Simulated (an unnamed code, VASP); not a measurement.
Ti4H2O9: VASP beside the unnamed code

The input INCAR:

```
SYSTEM = Ti4H2O9
ALGO     = Normal         ! electronic algorithm
DIPOL    = 0.5 0.5 0.462
EDIFF    = 1E-6           ! SCF threshold, eV
ENCUT    = 520            ! plane-wave cutoff, eV
GGA      = PE             ! functional
IDIPOL   = 3            
ISIF     = 2              ! what is computed and relaxed
ISMEAR   = 0              ! smearing method
IVDW     = 12             ! dispersion correction
LASPH    = .True.         ! aspherical terms in the spheres
LCHARG   = .True.         ! write CHGCAR
LDIPOL   = .True.       
LELF     = .True.         ! ELF
LREAL    = Auto         
LVACPOTAV= .True.       
LVHAR    = .True.       
LWAVE    = .False.        ! write WAVECAR
NBANDS   = 125            ! bands
NELM     = 100            ! most SCF steps
PREC     = Accurate       ! precision mode
SIGMA    = 0.05           ! smearing width, eV
```

The input KPOINTS:

```
k-points
0
Gamma
  3 3 1
  0 0 0
```

The input POSCAR:

```
Ti4H2O9
1.0
    5.9085268479      0.0000000000      0.0000000000
    0.0000000000      6.5169368653      0.0000000000
    0.0000000000      0.0000000000     25.2883098196
O Ti H
18 8 4
Direct
    0.0000000000      0.0000000000      0.3163517079
    0.5000000000      0.0000000000      0.3163517079
    0.2500000000      0.3043792190      0.3667642617
    0.7500000000      0.3043792190      0.3667642617
    0.2500000000      0.6956207810      0.3667642617
    0.7500000000      0.6956207810      0.3667642617
    0.0000000000      0.0000000000      0.4171768154
    0.5000000000      0.0000000000      0.4171768154
    0.0000000000      0.5000000000      0.4452044646
    0.5000000000      0.5000000000      0.4452044646
    0.2497817070      0.8090684231      0.4946484190
    0.7491697878      0.8088459540      0.4942857216
    0.2508313067      0.1930270857      0.5023283004
    0.7507804402      0.1928944527      0.5023888414
    0.0004212585      0.5203487286      0.5460682677
    0.5002977084      0.5219918624      0.5458039560
    0.0007841123     -0.0790227468      0.5795243731
    0.5058815548     -0.0761164470      0.5805423693
    0.0000000000      0.5000000000      0.3667642617
    0.5000000000      0.5000000000      0.3667642617
    0.2500000000      0.0000000000      0.3667642617
    0.7500000000      0.0000000000      0.3667642617
    0.0039511467     -0.0009101855      0.4908218690
    0.5040147223     -0.0018067121      0.4906042118
    0.2509925587      0.4984910848      0.5007132256
    0.7505097490      0.4982549044      0.5010743467
    0.8496081207     -0.0436074090      0.5926846093
    0.3602079701     -0.0317330026      0.5951279052
    0.9971892442      0.7683757106      0.5749894377
    0.4935590284      0.7717160760      0.5763272284
```

Input for the unnamed code:

```yaml
crystal:
  lattice:
    - [5.9085268479, 0.0, 0.0]
    - [0.0, 6.5169368653, 0.0]
    - [0.0, 0.0, 25.2883098196]
  atoms:
    - { symbol: O, position: [0.0, 0.0, 0.3163517079] }
    - { symbol: O, position: [0.5, 0.0, 0.3163517079] }
    - { symbol: Ti, position: [0.0, 0.5, 0.3667642617] }
    - { symbol: Ti, position: [0.5, 0.5, 0.3667642617] }
    - { symbol: Ti, position: [0.25, 0.0, 0.3667642617] }
    - { symbol: Ti, position: [0.75, 0.0, 0.3667642617] }
    - { symbol: O, position: [0.25, 0.304379219, 0.3667642617] }
    - { symbol: O, position: [0.75, 0.304379219, 0.3667642617] }
    - { symbol: O, position: [0.25, 0.695620781, 0.3667642617] }
    - { symbol: O, position: [0.75, 0.695620781, 0.3667642617] }
    - { symbol: O, position: [0.0, 0.0, 0.4171768154] }
    - { symbol: O, position: [0.5, 0.0, 0.4171768154] }
    - { symbol: O, position: [0.0, 0.5, 0.4452044646] }
    - { symbol: O, position: [0.5, 0.5, 0.4452044646] }
    - { symbol: Ti, position: [0.0039511467, -0.0009101855, 0.490821869] }
    - { symbol: Ti, position: [0.5040147223, -0.0018067121, 0.4906042118] }
    - { symbol: Ti, position: [0.2509925587, 0.4984910848, 0.5007132256] }
    - { symbol: Ti, position: [0.750509749, 0.4982549044, 0.5010743467] }
    - { symbol: O, position: [0.249781707, 0.8090684231, 0.494648419] }
    - { symbol: O, position: [0.7491697878, 0.808845954, 0.4942857216] }
    - { symbol: O, position: [0.2508313067, 0.1930270857, 0.5023283004] }
    - { symbol: O, position: [0.7507804402, 0.1928944527, 0.5023888414] }
    - { symbol: O, position: [0.0004212585, 0.5203487286, 0.5460682677] }
    - { symbol: O, position: [0.5002977084, 0.5219918624, 0.545803956] }
    - { symbol: O, position: [0.0007841123, -0.0790227468, 0.5795243731] }
    - { symbol: O, position: [0.5058815548, -0.076116447, 0.5805423693] }
    - { symbol: H, position: [0.8496081207, -0.043607409, 0.5926846093] }
    - { symbol: H, position: [0.3602079701, -0.0317330026, 0.5951279052] }
    - { symbol: H, position: [0.9971892442, 0.7683757106, 0.5749894377] }
    - { symbol: H, position: [0.4935590284, 0.771716076, 0.5763272284] }
basis:
  ecutwfc: 420
kpoints:
  mp_grid: { grid: [3, 3, 1] }
hamiltonian:
  xc: pbe
  dispersion: d3bj
scf:
  occupations: { method: gaussian, width: 0.05 }
output:
  forces: true
  eigenvalues: true
  write_density: true
  volumetric_format: npy
efield:
  axis: 3
  dipole_correction: true
  ramp_width: 0.04
```

Alike in both runs: task single point; functional PBE; dispersion D3(BJ); k mesh 3 × 3 × 1; occupations gaussian, width 0.05 eV; no spin polarisation.

```csv
,VASP,unnamed code
version,VASP 6.6.1,unnamed code
potentials or method,"VASP PAW PBE potentials, release 64 (O, Ti_sv, H)","scalar-relativistic, plane waves, PAW"
plane-wave cutoff (eV),520,420
valence electrons in the cell,208,208
```

```csv
,VASP,unnamed code,unnamed code less VASP
gap on the k mesh at the Fermi level (eV),1.58,1.59,+0.010
least direct gap on the mesh (eV),1.58,1.59,+0.010
rms of the force components (eV/Å),1.068,1.078,+0.0102
```

Cost of the runs:

|  | VASP | unnamed code |
| --- | --- | --- |
| wall time | not given | 21 s |
| run on | 1 core | 8 threads |
| processor | Intel Xeon 8259CL | Arm Neoverse V1 |
| launch command | `mpirun -np 1 vasp_std > vasp.out` | `dft run input.yaml --threads 8 --pin off --max-ram 20480MiB --backend cpu --events-out ev --progress --plain --runs-dir out` |

Each time is that of a single run on a shared host, so it is rough. A run may also have computed things that aren't shown. The unnamed code was a development build.
